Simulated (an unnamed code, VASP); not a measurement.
**Sb: VASP beside the unnamed code**

```
CELL_PARAMETERS angstrom
3.38309 0.00000 0.00000
-1.69155 2.92984 0.00000
0.00000 0.00000 5.55748
ATOMIC_POSITIONS crystal
Sb 0.33333 0.66667 0.25000
Sb 0.66667 0.33333 0.75000
```

Alike in both runs: functional PBE; k mesh 14 × 14 × 8; occupations fermi-dirac, width 0.05 eV; non-collinear spin, spin-orbit coupling.

The unnamed code relaxed the structure, and its values are those at the end. VASP's run is a single point on that final structure, the one shown.

|  | VASP | unnamed code |
| --- | --- | --- |
| version | VASP 6.6.1 | unnamed code |
| potentials or method | VASP PAW PBE potentials, release 64 (Sb) | PAW with the unnamed code's default frozen-core files, fully relativistic files with spin-orbit coupling |
| plane-wave cutoff (eV) | 520 | 420 |
| valence electrons in the cell | 10 | 30 |

The unnamed code gave:

```
pressure (GPa) : 0.0
```

**Question.** Estimate VASP's values.

**Answer.** Pressure (GPa): -0.1.

The functional is the same, so the differences come from potentials, cutoffs and numerics. VASP's potentials hold 10 valence electrons a cell and the unnamed code's 30, so a difference there can come from the potentials and not from the codes.

Run times:

|  | VASP | unnamed code |
| --- | --- | --- |
| wall time | not given | 42 s |
| run on | 1 core | 2 threads |
| processor | AMD EPYC 9R45 (Zen 5) | Intel Xeon Platinum 8488C (Sapphire Rapids) |
| launch command | `mpirun -np 1 vasp_ncl > vasp.out` | `dft run input.yaml --threads 2 --pin off --max-ram 5120MiB --backend cpu --events-out ev --progress --plain --runs-dir out` |

Each time is that of a single run on a shared host, so it is rough. The unnamed code's time covers its whole relaxation, of 5 steps. The unnamed code was a development build.
